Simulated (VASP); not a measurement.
CsH:

```
Cs H
1.0
     0.00000    2.80672    2.80672
     2.80672    0.00000    2.80672
     2.80672    2.80672    0.00000
Cs H
1 1
Direct
  0.00000 0.00000 0.00000
  0.50000 0.50000 0.50000
```

| Quantity | Value |
| --- | --- |
| Program | VASP 6.6.1 |
| Task | relaxation of cell and atoms |
| Functional | PBEsol |
| Potentials or basis | VASP PAW PBE potentials, release 64 (Cs_sv, H) |
| Cutoff | 500 eV |
| k mesh | 6 × 6 × 6 |
| Occupations | fermi-dirac, width 0.03 eV |
| Spin | no spin polarisation |

At the start: pressure 6.1 GPa; volume 22.11 Å³/atom.

Task: How do energy, volume and symmetry change on relaxing?

Result: Over 5 steps the energy falls by 124.2 meV/atom and the volume is 30.40 Å³/atom (+37.5 %); space group Fm-3m (No. 225, to 0.1 Å) before and after.

The path:
| step | energy change (eV) | largest force (eV/Å) | pressure (GPa) | volume (Å³) |
| --- | --- | --- | --- | --- |
| 1 | 0.0000 | 0.0000 | 6.13 | 44.22 |
| 2 | -0.1579 | 0.0000 | 3.08 | 49.86 |
| 3 | -0.2433 | 0.0000 | 0.58 | 57.94 |
| 4 | -0.2482 | 0.0000 | 0.09 | 60.32 |
| 5 | -0.2483 | 0.0000 | 0.00 | 60.81 |

Final structure:
```
Cs H
1.0
     0.00000    3.12111    3.12111
     3.12111    0.00000    3.12111
     3.12111    3.12111    0.00000
Cs H
1 1
Direct
  0.00000 0.00000 0.00000
  0.50000 0.50000 0.50000
```

Caveat: the volume moved by over 15 % at a fixed basis, so the end points are rough; the structure was generated, so it needn't be the stable form of CsH; the PAW data sets were made with another functional, which shifts forces and pressure a little.

Time and hardware: the PBEsol cell relaxation behind this (2 atoms in its input) took 30 s on one MPI rank of Intel Xeon (Emerald Rapids). Command: `mpirun -np 1 vasp_std > vasp.out`. The host was shared with other jobs.
